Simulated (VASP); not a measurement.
Here is a VASP 6.6.1 calculation.

Contents of INCAR:

```
SYSTEM = TaN
ALGO = Normal ; EDIFF = 1E-8
ENCUT = 520 ; GGA_COMPAT = .False.
ISIF = 2 ; ISMEAR = -1
LASPH = .True. ; LCHARG = .False.
LEFG = .True. ; LREAL = .False.
LWAVE = .False. ; NBANDS = 16
NELM = 120 ; PREC = Accurate
SIGMA = 0.02
```

The input KPOINTS:

```
k-points
0
Gamma
  12 12 10
  0 0 0
```

File POSCAR:

```
TaN
1.0
    2.9379988584     -0.0293799886     -0.0293799886
   -1.4944432457      2.5590716420     -0.0107538222
   -0.0288300000     -0.0288300000      2.8830000000
Ta N
1 1
Direct
    0.3333333333      0.6666666667      0.5000000000
    0.0000000000      0.0000000000      0.0000000000
```

Potentials or basis: VASP PAW LDA potentials, release 64 (Ta_sv_GW, N).

Launch:

```bash
$ cat potpaw_LDA.64/Ta_sv_GW/POTCAR potpaw_LDA.64/N/POTCAR > POTCAR
$ mpirun -np 1 vasp_std > vasp.out
```

Question: What does it give for the band gap on the k mesh?

Answer: Zero (bands 9 and 10 overlap by 0.25 eV).

Question: Estimate the pressure.

Answer: -10.4 GPa.

Question: Estimate the largest force.

Answer: 0.050 eV/Å.

Stress tensor (GPa, compression positive):
```
-10.16   4.45   4.96
  4.45  -9.70   4.95
  4.96   4.95 -11.33
```

Caveat: the cell differs from its parent crystal (equal xy, yz and zx shear strains of -2 %); the cell stands under tension; without QUAD_EFG the Cq values of the log hold for a quadrupole moment of 1 mb, not for the nuclei; spin-orbit coupling is left out, which moves the levels of the heavy elements.

Timing: the VASP run behind this (2 atoms in its input) needed 5.9 min (wall time) on one MPI rank of AMD EPYC 7R43 (Zen 3). The host was shared, so the time is rough.
